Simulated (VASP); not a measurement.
# HBr (Cmc2_1) in VASP: notebook

HBr is run at these levels: PBEsol, r2SCAN; tasks: single point.

Program: VASP 6.6.1. These are calculated values, not measurements. Logs are shortened: lines on timing, memory, paths and dates and some standing lists are left out, and cuts for length are marked.

## (1) The cell of the first run

Symmetry: Cmc2_1, No. 36, orthorhombic system. Conventional cell: a = 6.120 Å, b = 5.440 Å, c = 5.614 Å, α = 90.00°, β = 90.00°, γ = 90.00°. H (site symmetry m) has 1 Br at 1.38 Å within 1.8 Å. Within 1.8 Å of Br (site symmetry m) lie 1 H at 1.38 Å.

## (2) Single point, PBEsol

Contents of INCAR:

```
SYSTEM = HBr
  PREC = Accurate
  ENCUT = 500
  EDIFF = 1E-6
  ISMEAR = 0
  SIGMA = 0.01
  LREAL = .False.
  LASPH = .True.
  NELM = 120
  ALGO = Normal
  ISIF = 2
  LWAVE = .False.
  LCHARG = .False.
  GGA = PS
  NBANDS = 16
  GGA_COMPAT = .False.
```

Contents of KPOINTS:

```
regular mesh
0
Gamma
  4 4 4
  0 0 0
```

Contents of POSCAR:

```
HBr
1.0
    3.0600000000     -2.7200000000      0.0000000000
    3.0600000000      2.7200000000      0.0000000000
    0.0000000000      0.0000000000      5.6140000000
H Br
2 2
Direct
    0.9250000000      0.0750000000      0.1790000000
    0.0750000000      0.9250000000      0.6790000000
    0.7500000000      0.2500000000      0.0000000000
    0.2500000000      0.7500000000      0.5000000000
```

Potentials or basis: VASP PAW PBE potentials, release 64 (H, Br).

Launch:

```bash
$ cat potpaw_PBE.64/H/POTCAR potpaw_PBE.64/Br/POTCAR > POTCAR
$ mpirun -np 1 vasp_std > vasp.out
```

OUTCAR:

```text
SYSTEM = HBr
   PREC = Accurate
   ENCUT = 500
   EDIFF = 1E-6
   ISMEAR = 0
   LREAL = .False.
   LASPH = .True.
   NELM = 120
   ISIF = 2
   GGA = PS

 ion  position               nearest neighbor table
   1  0.925  0.075  0.179-   3 1.38
   2  0.075  0.925  0.679-   4 1.38
   3  0.750  0.250  0.000-   1 1.38
   4  0.250  0.750  0.500-   2 1.38

  LATTYP: Found a base centered orthorhombic cell.
 ALAT       =     5.4400000000
 B/A-ratio  =     1.1250000000
 C/A-ratio  =     1.0319852941

  Lattice vectors:

 A1 = (  -3.0600000000,  -2.7200000000,   0.0000000000)
 A2 = (   3.0600000000,  -2.7200000000,   0.0000000000)
 A3 = (   0.0000000000,   0.0000000000,   5.6140000000)

Analysis of symmetry for initial positions (statically):
=====================================================================
 Subroutine PRICEL returns:
 Original cell was already a primitive cell.

 Routine SETGRP: Setting up the symmetry group for a
 base centered orthorhombic supercell.

 Subroutine GETGRP returns: Found  4 space group operations
 (whereof  2 operations were pure point group operations)
 out of a pool of  8 trial point group operations.

The static configuration has the point symmetry C_1h.
 The point group associated with its full space group is C_2v.

Analysis of symmetry for dynamics (positions and initial velocities):
=====================================================================
 Subroutine PRICEL returns:
 Original cell was already a primitive cell.

 Routine SETGRP: Setting up the symmetry group for a
 base centered orthorhombic supercell.

 Subroutine GETGRP returns: Found  4 space group operations
 (whereof  2 operations were pure point group operations)
 out of a pool of  8 trial point group operations.

The dynamic configuration has the point symmetry C_1h.
 The point group associated with its full space group is C_2v.

 Subroutine INISYM returns: Found  4 space group operations
 (whereof  2 operations are pure point group operations),
 and found     1 'primitive' translations

----------------------------------------------------------------------------------------

                                     Primitive cell

  volume of cell :      93.4529

  direct lattice vectors                    reciprocal lattice vectors
     3.060000000 -2.720000000  0.000000000     0.163398693 -0.183823529  0.000000000
     3.060000000  2.720000000  0.000000000     0.163398693  0.183823529  0.000000000
     0.000000000  0.000000000  5.614000000     0.000000000  0.000000000  0.178126113

  length of vectors
     4.094142157  4.094142157  5.614000000     0.245947602  0.245947602  0.178126113

  position of ions in fractional coordinates (direct lattice)
     0.925000000  0.075000000  0.179000000
     0.075000000  0.925000000  0.679000000
     0.750000000  0.250000000  0.000000000
     0.250000000  0.750000000  0.500000000

  ion indices of the primitive-cell ions
   primitive index   ion index
                 1           1
                 2           2
                 3           3
                 4           4

----------------------------------------------------------------------------------------

 KPOINTS: regular mesh

Automatic generation of k-mesh.
 Grid dimensions read from file:
 generate k-points for:    4    4    4

 Generating k-lattice:

  Cartesian coordinates                     Fractional coordinates (reciprocal lattice)
     0.040849673 -0.045955882  0.000000000     0.250000000 -0.000000000  0.000000000
     0.040849673  0.045955882  0.000000000    -0.000000000  0.250000000  0.000000000
     0.000000000  0.000000000  0.044531528     0.000000000  0.000000000  0.250000000

  Length of vectors
     0.061486900  0.061486900  0.044531528

  Shift w.r.t. Gamma in fractional coordinates (k-lattice)
     0.000000000  0.000000000  0.000000000

 Subroutine IBZKPT returns following result:
 ===========================================

 Found     21 irreducible k-points:

 Following reciprocal coordinates:
            Coordinates               Weight
  0.000000  0.000000  0.000000      1.000000
  0.250000 -0.000000  0.000000      4.000000
  0.500000 -0.000000  0.000000      2.000000
  0.250000  0.250000  0.000000      2.000000
  0.500000  0.250000  0.000000      4.000000
 -0.250000  0.250000  0.000000      2.000000
[... 13 lines left out ...]
 -0.250000  0.250000  0.500000      2.000000
  0.500000  0.500000  0.500000      1.000000
   k-points           NKPTS =     21   k-points in BZ     NKDIM =     21   number of bands    NBANDS=     16
   number of dos      NEDOS =    301   number of ions     NIONS =      4
   total plane-waves  NPLWV =  37800
   dimension x,y,z NGX =    30 NGY =   30 NGZ =   42
   dimension x,y,z NGXF=    60 NGYF=   60 NGZF=   84
   ions per type =               2   2
   NGX,Y,Z   is equivalent  to a cutoff of  12.18, 12.18, 12.44 a.u.
   NGXF,Y,Z  is equivalent  to a cutoff of  24.36, 24.36, 24.87 a.u.
 SYSTEM =  HBr
   PREC   = accura    normal or accurate (medium, high low for compatibility)
   ISTART =      0    job   : 0-new  1-cont  2-samecut
   ICHARG =      2    charge: 1-file 2-atom 10-const
   ISPIN  =      1    spin polarized calculation?
   LNONCOLLINEAR =      F non collinear calculations
   LSORBIT =      F    spin-orbit coupling
   LASPH  =      T    aspherical Exc in radial PAW
   ENCUT  =  500.0 eV  36.75 Ry    6.06 a.u.   7.46  7.46 10.24*2*pi/ulx,y,z
   NELM   =    120;   NELMIN=  2; NELMDL= -5     # of ELM steps
   EDIFF  = 0.1E-05   stopping-criterion for ELM
   LREAL  =      F    real-space projection
   EDIFFG = 0.1E-04   stopping-criterion for IOM
   NSW    =      0    number of steps for IOM
   IBRION =     -1    ionic relax: 0-MD 1-quasi-New 2-CG
   NFREE  =      0    steps in history (QN), initial steepest desc. (CG)
   ISIF   =      2    stress and relaxation
   ISYM   =      2    0-nonsym 1-usesym 2-fastsym
   POTIM  = 0.5000    time-step for ionic-motion
   TEBEG  =    0.0;   TEEND  =   0.0 temperature during run
   PSTRESS=    0.0 pullay stress
   NELECT =      16.0000    total number of electrons
   NUPDOWN=      -1.0000    fix difference up-down
   EMIN   =  10.00;   EMAX   =-10.00  energy-range for DOS
   EFERMI =   0.00;   METHOD = LEGACY
   ISMEAR =     0;   SIGMA  =   0.01  broadening in eV -4-tet -1-fermi 0-gaus
   EFERMI_NEDOS =   21; number of points for ismear=-14 and -15
   IALGO  =     38    algorithm
   IMIX   =      4    mixing-type and parameters
     AMIX     =   0.40;   BMIX     =  1.00
     AMIX_MAG =   1.60;   BMIX_MAG =  1.00
  volume/ion in A,a.u.               =      23.36       157.66
  Fermi-wavevector in a.u.,A,eV,Ry     =   0.909042  1.717840 11.243273  0.826357
  Thomas-Fermi vector in A             =   2.033040
   LORBIT       =      0    0 simple, 1 ext, 2 COOP (PROOUT), +10 PAW based schemes
   GGA     = PS    functional components
   LHFCALC =     F    Hartree Fock is set to
   AEXX    =    0.0000 exact exchange contribution
   IVDW    =     0    specifies the selected vdW correction
   LEPSILON=     F    determine dielectric tensor
   LRPA    =     F    only Hartree local field effects (RPA)
 non-spin polarized calculation
 Gauss-broadening in eV      SIGMA  =   0.01
  energy-cutoff  :      500.00
  volume of cell :       93.45
 maximum number of plane-waves:      2391
 NGX is ok and might be reduce to    30
   NGX = 15   NGY = 15   NGZ = 21

 number of electron      15.9999996 magnetization

 Free energy of the ion-electron system (eV)
  ---------------------------------------------------
  ext. energy  EPLUGINS =         0.00000000
  ---------------------------------------------------
  free energy    TOTEN  =       -11.08874357 eV

  energy without entropy =      -11.08874357  energy(sigma->0) =      -11.08874357

 E-fermi :  -1.9962     XC(G=0):  -7.2650

 val. band max:       -2.0470539227   @ k =   0.0000   0.0000   0.0000
 cond. band min:       2.5698361572   @ k =   0.0000   0.0000   0.0000
 fundamental gap:      4.6168900799
 Fermi energy:        -1.9961997954

 k-point     1 :       0.0000    0.0000    0.0000
  band No.  band energies     occupation
      1     -16.3739      2.00000
      2     -15.8242      2.00000
      3      -6.9328      2.00000
      4      -6.1412      2.00000
      5      -2.7093      2.00000
      6      -2.5687      2.00000
[... 8 lines left out ...]
     15       9.6414      0.00000
     16      10.1258      0.00000

 k-point     2 :       0.2500   -0.0000    0.0000
  band No.  band energies     occupation
      1     -16.2732      2.00000
      2     -15.8490      2.00000
      3      -6.8522      2.00000
      4      -6.2220      2.00000
      5      -3.1395      2.00000
      6      -2.9714      2.00000
[... 8 lines left out ...]
     15       9.1527      0.00000
     16       9.5760      0.00000

 k-point     3 :       0.5000   -0.0000    0.0000
  band No.  band energies     occupation
      1     -16.1344      2.00000
      2     -15.9109      2.00000
      3      -6.7873      2.00000
      4      -6.2929      2.00000
      5      -3.5460      2.00000
      6      -3.3548      2.00000
[... 8 lines left out ...]
     15       8.5674      0.00000
     16       8.9962      0.00000

 k-point     4 :       0.2500    0.2500    0.0000
  band No.  band energies     occupation
      1     -16.2297      2.00000
      2     -15.8135      2.00000
      3      -6.7555      2.00000
      4      -6.4056      2.00000
      5      -3.1837      2.00000
      6      -2.8362      2.00000
[... 8 lines left out ...]
     15       9.2044      0.00000
     16      10.3032      0.00000

 k-point     5 :       0.5000    0.2500    0.0000
  band No.  band energies     occupation
      1     -16.1070      2.00000
      2     -15.8576      2.00000
      3      -6.7372      2.00000
      4      -6.4096      2.00000
      5      -3.6837      2.00000
      6      -3.2430      2.00000
[... 8 lines left out ...]
     15       9.1137      0.00000
     16      10.2531      0.00000

 k-point     6 :      -0.2500    0.2500    0.0000
  band No.  band energies     occupation
      1     -16.1572      2.00000
      2     -15.8879      2.00000
      3      -6.8139      2.00000
      4      -6.2255      2.00000
      5      -3.3687      2.00000
      6      -3.3595      2.00000
[... 8 lines left out ...]
     15       8.7284      0.00000
     16       9.3759      0.00000
[... 210 lines left out ...]
 k-point    18 :       0.2500    0.2500    0.5000
  band No.  band energies     occupation
      1     -16.0266      2.00000
      2     -16.0266      2.00000
      3      -6.5344      2.00000
      4      -6.5344      2.00000
      5      -3.3764      2.00000
      6      -3.3764      2.00000
[... 8 lines left out ...]
     15       8.6890      0.00000
     16       8.6890      0.00000

 k-point    19 :       0.5000    0.2500    0.5000
  band No.  band energies     occupation
      1     -15.9809      2.00000
      2     -15.9809      2.00000
      3      -6.6538      2.00000
      4      -6.6538      2.00000
      5      -3.3352      2.00000
      6      -3.3352      2.00000
[... 8 lines left out ...]
     15       9.4234      0.00000
     16       9.4234      0.00000

 k-point    20 :      -0.2500    0.2500    0.5000
  band No.  band energies     occupation
      1     -16.0210      2.00000
      2     -16.0210      2.00000
      3      -6.6762      2.00000
      4      -6.6762      2.00000
      5      -2.9054      2.00000
      6      -2.9054      2.00000
[... 8 lines left out ...]
     15       9.5419      0.00000
     16       9.5419      0.00000

 k-point    21 :       0.5000    0.5000    0.5000
  band No.  band energies     occupation
      1     -15.9415      2.00000
      2     -15.9415      2.00000
      3      -6.5943      2.00000
      4      -6.5943      2.00000
      5      -3.4083      2.00000
      6      -3.4083      2.00000
[... 8 lines left out ...]
     15       9.1005      0.00000
     16       9.1005      0.00000

------------------------ aborting loop because EDIFF is reached ----------------------------------------

  FORCE on cell =-STRESS in cart. coord.  units (eV):
  Direction    XX          YY          ZZ          XY          YZ          ZX
  --------------------------------------------------------------------------------------
  -------------------------------------------------------------------------------------
  Total        0.1095006      2.1958860      2.3904209      0.0000000      0.0000000      0.0000000
  in kB        1.8773027     37.6467631     40.9819129      0.0000000      0.0000000      0.0000000
  external PRESSURE =      26.8353262 kB  Pullay stress =       0.0000000 kB

 VOLUME and BASIS-vectors are now :
 -----------------------------------------------------------------------------
  energy-cutoff  :      500.00
  volume of cell :       93.45
      direct lattice vectors                 reciprocal lattice vectors
     3.060000000 -2.720000000  0.000000000     0.163398693 -0.183823529  0.000000000
     3.060000000  2.720000000  0.000000000     0.163398693  0.183823529  0.000000000
     0.000000000  0.000000000  5.614000000     0.000000000  0.000000000  0.178126113

 POSITION                                       TOTAL-FORCE (eV/Angst)
 -----------------------------------------------------------------------------------
      3.06000     -2.31200      1.00491         0.000000     -1.265952      1.319474
      3.06000      2.31200      3.81191         0.000000      1.265952      1.319474
      3.06000     -1.36000      0.00000         0.000000      1.202305     -1.319474
      3.06000      1.36000      2.80700         0.000000     -1.202305     -1.319474
 -----------------------------------------------------------------------------------
    total drift:                                0.000000      0.000000      0.000395

  FREE ENERGIE OF THE ION-ELECTRON SYSTEM (eV)
  ---------------------------------------------------
  free  energy   TOTEN  =       -11.0887435703 eV

  energy  without entropy=      -11.0887435703  energy(sigma->0) =      -11.08874357
```

Wall time 27 s (1 thread of Intel Xeon Platinum 8259CL at 2.50GHz (Skylake/Cascade Lake), shared host); peak memory 0.19 GiB.

What came out:

```
Free energy            : -11.0887 eV
Pressure               : 2.7 GPa
Largest force          : 1.829 eV/Å
Band gap on the k mesh : 4.62 eV
```

Forces on the atoms (eV/Å):
```
H    0.000 -1.266  1.319
H    0.000  1.266  1.319
Br   0.000  1.202 -1.319
Br   0.000 -1.202 -1.319
```

Caveat: this functional lacks dispersion, which holds the molecules together, so the pressure and a relaxed volume are unreliable; the PAW data sets were made with another functional, which shifts forces and pressure a little. PBEsol gaps usually lie below the measured ones, often by a third to a half.

## (3) Single point, r2SCAN

POSCAR is that of step 2.

Contents of INCAR.step1:

```
PREC = Accurate ; ENCUT = 550
ISMEAR = 0 ; SIGMA = 0.01
LREAL = False ; LASPH = True
NELM = 120 ; NBANDS = 16
GGA = PE ; ALGO = Normal
EDIFF = 1E-5 ; LWAVE = True
LCHARG = False ; GGA_COMPAT = False
```

Contents of INCAR.step2:

```
PREC = Accurate ; ENCUT = 550
EDIFF = 1E-6 ; ISMEAR = 0
SIGMA = 0.01 ; LREAL = False
LASPH = True ; NELM = 120
ALGO = Normal ; ISIF = 2
LWAVE = False ; LCHARG = False
METAGGA = R2SCAN ; LMIXTAU = True
NBANDS = 16 ; ISTART = 1
GGA_COMPAT = False
```

Contents of KPOINTS:

```
regular mesh
0
Gamma
  4 4 4
```

Potentials or basis: VASP PAW PBE potentials, release 64 (H, Br).

Launch:

```bash
$ cat potpaw_PBE.64/H/POTCAR potpaw_PBE.64/Br/POTCAR > POTCAR
$ cp INCAR.step1 INCAR
$ mpirun -np 1 vasp_std > vasp.out
$ cp INCAR.step2 INCAR
$ mpirun -np 1 vasp_std > vasp.out
```

Wall time 1.7 min (1 thread of Intel Xeon Platinum 8259CL at 2.50GHz (Skylake/Cascade Lake), shared host); peak memory 0.23 GiB.

The run converged. Its results:

| Item | Value |
| --- | --- |
| Free energy | -34.4360 eV |
| Pressure | 2.4 GPa |
| Largest force | 1.443 eV/Å |
| Band gap on the k mesh | 5.40 eV |

Forces on the atoms (eV/Å):
```
H    0.000 -0.977  1.017
H    0.000  0.977  1.017
Br   0.000  1.024 -1.017
Br   0.000 -1.024 -1.017
```

Stress tensor (GPa, compression positive):
```
0.25 0.00 0.00
0.00 3.42 0.00
0.00 0.00 3.67
```

Levels at points of the mesh, in eV from the valence-band top:
```
           k point  band 4  band 5  band 6  band 7  band 8  band 9  band 10  band 11  band 12  band 13
(0.00, 0.00, 0.00)   -4.23   -0.66   -0.52   -0.45    0.00    5.40     6.81     7.51     8.82    10.31
(0.50, 0.00, 0.00)   -4.36   -1.47   -1.29   -0.49   -0.43    7.39     7.62     9.34     9.47     9.72
(0.50, 0.50, 0.00)   -4.68   -1.92   -1.07   -0.79   -0.64    5.90     6.04     7.38     8.60    12.74
(0.00, 0.00, 0.50)   -4.53   -0.88   -0.88   -0.27   -0.27    7.56     7.56     8.48     8.48     9.94
(0.50, 0.00, 0.50)   -4.80   -1.13   -1.13   -0.31   -0.31    6.44     6.44     9.25     9.25    11.35
(0.50, 0.50, 0.50)   -4.68   -1.35   -1.35   -1.15   -1.15    7.17     7.17     9.12     9.12    10.47
```

Caveat: the PAW data sets were made with another functional, which shifts forces and pressure a little. r2SCAN opens gaps a little over a GGA but as a rule still falls short of measured ones.
